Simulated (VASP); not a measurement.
# Al3Cu (Pm-3m) in VASP: single point with PBEsol

Aim: the single point of Al3Cu with PBEsol.

Program: VASP 6.6.1. These are calculated values, not measurements. Logs are shortened: lines on timing, memory, paths and dates and some standing lists are left out, and cuts for length are marked.

## 1. The cell of the first run

Symmetry: Pm-3m, No. 221, cubic system. The conventional cell has a = 3.892 Å, b = 3.892 Å, c = 3.892 Å, α = 90.00°, β = 90.00°, γ = 90.00°. Within 3.6 Å of Al (site symmetry 4/mmm) lie 8 Al at 2.75 Å and 4 Cu at 2.75 Å. Within 3.6 Å of Cu (site symmetry m-3m) lie 12 Al at 2.75 Å.

## 2. Single point, PBEsol

File POSCAR:

```
Al3Cu
1.0
    3.8923537780      0.0000000000      0.0000000000
    0.0000000000      3.8923537780      0.0000000000
    0.0000000000      0.0000000000      3.8923537780
Al Cu
3 1
Direct
    0.0000000000      0.5000000000      0.5000000000
    0.5000000000      0.0000000000      0.5000000000
    0.5000000000      0.5000000000      0.0000000000
    0.0000000000      0.0000000000      0.0000000000
```

File INCAR.step1:

```
SYSTEM = Al3Cu
ALGO     = Normal         ! electronic algorithm
EDIFF    = 1E-6           ! SCF threshold, eV
ENCUT    = 520            ! plane-wave cutoff, eV
GGA      = PS             ! functional
ISIF     = 2              ! what is computed and relaxed
ISMEAR   = 0              ! smearing method
LASPH    = .True.         ! aspherical terms in the spheres
LCHARG   = .True.         ! write CHGCAR
LMAXMIX  = 4              ! l up to which the mixer works
LREAL    = .False.        ! projectors in reciprocal space
LWAVE    = .False.        ! write WAVECAR
NBANDS   = 18             ! bands
NELM     = 100            ! most SCF steps
PREC     = Accurate       ! precision mode
SIGMA    = 0.1            ! smearing width, eV
```

File KPOINTS.step1:

```
k-points
0
Gamma
  12 12 12
  0 0 0
```

File INCAR.step2:

```
SYSTEM = Al3Cu
ALGO     = Normal         ! electronic algorithm
EDIFF    = 1E-6           ! SCF threshold, eV
ENCUT    = 520            ! plane-wave cutoff, eV
GGA      = PS             ! functional
ICHARG   = 11             ! starting density
ISIF     = 2              ! what is computed and relaxed
ISMEAR   = -5             ! smearing method
LASPH    = .True.         ! aspherical terms in the spheres
LCHARG   = .False.        ! write CHGCAR
LMAXMIX  = 4              ! l up to which the mixer works
LORBIT   = 11             ! projections on sites
LREAL    = .False.        ! projectors in reciprocal space
LWAVE    = .False.        ! write WAVECAR
NEDOS    = 2001           ! points of the DOS
NELM     = 100            ! most SCF steps
PREC     = Accurate       ! precision mode
SIGMA    = 0.1            ! smearing width, eV
```

File KPOINTS.step2:

```
k-points
0
Gamma
  18 18 18
  0 0 0
```

Potentials or basis: VASP PAW PBE potentials, release 64 (Al, Cu).

Started as:

```sh
$ cat potpaw_PBE.64/Al/POTCAR potpaw_PBE.64/Cu/POTCAR > POTCAR
$ cp INCAR.step1 INCAR
$ cp KPOINTS.step1 KPOINTS
$ mpirun -np 1 vasp_std > vasp.out
$ cp INCAR.step2 INCAR
$ cp KPOINTS.step2 KPOINTS
$ mpirun -np 1 vasp_std > vasp.out
```

OUTCAR:

```text
SYSTEM = Al3Cu
   EDIFF = 1E-6
   ENCUT = 520
   GGA = PS
   ICHARG = 11
   ISIF = 2
   ISMEAR = -5
   LASPH = .True.
   LORBIT = 11
   LREAL = .False.
   NELM = 100
   PREC = Accurate

 ion  position               nearest neighbor table
   1  0.000  0.500  0.500-   2 2.75   3 2.75   4 2.75   3 2.75   4 2.75   2 2.75   4 2.75   4 2.75
                             2 2.75   3 2.75   3 2.75   2 2.75
   2  0.500  0.000  0.500-   1 2.75   3 2.75   4 2.75   3 2.75   4 2.75   1 2.75   3 2.75   3 2.75
                             1 2.75   4 2.75   4 2.75   1 2.75
   3  0.500  0.500  0.000-   1 2.75   2 2.75   4 2.75   1 2.75   2 2.75   2 2.75   4 2.75   2 2.75
                             1 2.75   4 2.75   1 2.75   4 2.75
   4  0.000  0.000  0.000-   1 2.75   2 2.75   3 2.75   1 2.75   2 2.75   1 2.75   3 2.75   1 2.75
                             2 2.75   3 2.75   2 2.75   3 2.75

  LATTYP: Found a simple cubic cell.
 ALAT       =     3.8923537780

  Lattice vectors:

 A1 = (   3.8923537780,   0.0000000000,   0.0000000000)
 A2 = (   0.0000000000,   3.8923537780,   0.0000000000)
 A3 = (   0.0000000000,   0.0000000000,   3.8923537780)

Analysis of symmetry for initial positions (statically):
=====================================================================
 Subroutine PRICEL returns:
 Original cell was already a primitive cell.

 Routine SETGRP: Setting up the symmetry group for a
 simple cubic supercell.

 Subroutine GETGRP returns: Found 48 space group operations
 (whereof 48 operations were pure point group operations)
 out of a pool of 48 trial point group operations.

The static configuration has the point symmetry O_h .

Analysis of symmetry for dynamics (positions and initial velocities):
=====================================================================
 Subroutine PRICEL returns:
 Original cell was already a primitive cell.

 Routine SETGRP: Setting up the symmetry group for a
 simple cubic supercell.

 Subroutine GETGRP returns: Found 48 space group operations
 (whereof 48 operations were pure point group operations)
 out of a pool of 48 trial point group operations.

The dynamic configuration has the point symmetry O_h .

 Subroutine INISYM returns: Found 48 space group operations
 (whereof 48 operations are pure point group operations),
 and found     1 'primitive' translations

----------------------------------------------------------------------------------------

                                     Primitive cell
[... 120 lines left out ...]
  Thomas-Fermi vector in A             =   2.278366
   LORBIT       =     11    0 simple, 1 ext, 2 COOP (PROOUT), +10 PAW based schemes
   GGA     = PS    functional components
   LHFCALC =     F    Hartree Fock is set to
   AEXX    =    0.0000 exact exchange contribution
   IVDW    =     0    specifies the selected vdW correction
   LEPSILON=     F    determine dielectric tensor
   LRPA    =     F    only Hartree local field effects (RPA)
 non-spin polarized calculation
 Fermi weights with tetrahedron method with Bloechl corrections
  energy-cutoff  :      520.00
  volume of cell :       58.97
 maximum number of plane-waves:      1622
 NGX is ok and might be reduce to    30

 number of electron      19.9999993 magnetization

 Free energy of the ion-electron system (eV)
  ---------------------------------------------------
  ext. energy  EPLUGINS =         0.00000000
  ---------------------------------------------------
  free energy    TOTEN  =       -16.71631447 eV

  energy without entropy =      -16.71631447  energy(sigma->0) =      -16.71631447

 E-fermi :   8.4193     XC(G=0): -10.9314

 val. band max:        8.6606860034   @ k =   0.5000   0.0000   0.0000
 cond. band min:       8.2916285802   @ k =   0.3889   0.1667   0.1667
 fundamental gap:     -0.3690574232
 Fermi energy:         8.4193430166

 k-point     1 :       0.0000    0.0000    0.0000
  band No.  band energies     occupation
      1      -2.8656      2.00000
      2       4.0650      2.00000
      3       4.0650      2.00000
      4       4.7970      2.00000
      5       4.7970      2.00000
      6       4.7970      2.00000
      7       5.9889      2.00000
      8       5.9889      2.00000
      9       5.9889      2.00000
     10       7.8191      2.00000
     11       8.9283      0.00000
     12       8.9283      0.00000
     13      14.9058      0.00000
     14      14.9098      0.00000
[... 377 lines left out ...]
      1      -1.6692      2.00000
      2       1.4938      2.00000
      3       4.1183      2.00000
      4       4.4108      2.00000
      5       4.4807      2.00000
      6       4.7835      2.00000
      7       4.9607      2.00000
      8       6.3444      2.00000
      9       7.4629      2.00000
     10       8.9591     -0.03613
     11       9.6128      0.00000
     12      10.5958      0.00000
     13      10.6070      0.00000
     14      12.3991      0.00000

 [... further k-points ...]

------------------------ aborting loop because EDIFF is reached ----------------------------------------

  FORCE on cell =-STRESS in cart. coord.  units (eV):
  Direction    XX          YY          ZZ          XY          YZ          ZX
  --------------------------------------------------------------------------------------
  -------------------------------------------------------------------------------------
  Total       -0.1478162     -0.1478162     -0.1478162     -0.0000000     -0.0000000      0.0000000
  in kB       -4.0160197     -4.0160197     -4.0160197     -0.0000000     -0.0000000      0.0000000
  external PRESSURE =      -4.0160197 kB  Pullay stress =       0.0000000 kB

 VOLUME and BASIS-vectors are now :
 -----------------------------------------------------------------------------
  energy-cutoff  :      520.00
  volume of cell :       58.97
      direct lattice vectors                 reciprocal lattice vectors
     3.892353778  0.000000000  0.000000000     0.256913954  0.000000000  0.000000000
     0.000000000  3.892353778  0.000000000     0.000000000  0.256913954  0.000000000
     0.000000000  0.000000000  3.892353778     0.000000000  0.000000000  0.256913954

 POSITION                                       TOTAL-FORCE (eV/Angst)
 -----------------------------------------------------------------------------------
      0.00000      1.94618      1.94618         0.000000      0.000000      0.000000
      1.94618      0.00000      1.94618         0.000000      0.000000      0.000000
      1.94618      1.94618      0.00000         0.000000      0.000000      0.000000
      0.00000      0.00000      0.00000         0.000000      0.000000      0.000000
 -----------------------------------------------------------------------------------
    total drift:                               -0.000000     -0.000000     -0.000000

  FREE ENERGIE OF THE ION-ELECTRON SYSTEM (eV)
  ---------------------------------------------------
  free  energy   TOTEN  =       -16.7163144702 eV

  energy  without entropy=      -16.7163144702  energy(sigma->0) =      -16.71631447

 total charge

# of ion       s       p       d       tot
------------------------------------------
    1        0.417   0.368   0.000   0.785
    2        0.417   0.368   0.000   0.785
    3        0.417   0.368   0.000   0.785
    4        0.473   0.385   9.135   9.993
--------------------------------------------------
tot          1.725   1.488   9.135  12.349
```

OUTCAR.step1:

```text
SYSTEM = Al3Cu
   EDIFF = 1E-6
   ENCUT = 520
   GGA = PS
   ISIF = 2
[... 738 lines left out ...]
      0.00000      1.94618      1.94618         0.000000      0.000000      0.000000
      1.94618      0.00000      1.94618         0.000000      0.000000      0.000000
      1.94618      1.94618      0.00000         0.000000      0.000000      0.000000
      0.00000      0.00000      0.00000         0.000000      0.000000      0.000000
 -----------------------------------------------------------------------------------
    total drift:                                0.000000     -0.000000      0.000000

  FREE ENERGIE OF THE ION-ELECTRON SYSTEM (eV)
  ---------------------------------------------------
  free  energy   TOTEN  =       -16.7221807475 eV

  energy  without entropy=      -16.7173073548  energy(sigma->0) =      -16.71974405
```

It took 2.4 min on 1 thread of Intel Xeon Platinum 8375C at 2.90GHz (Ice Lake), shared host; peak memory 0.3 GiB.

Results:

| Property | Result |
| --- | --- |
| Valence electrons inside the program's atomic spheres | Al 0.79; Cu 9.99 |

Caveat: the PAW data sets were made with another functional, which shifts forces and pressure a little.
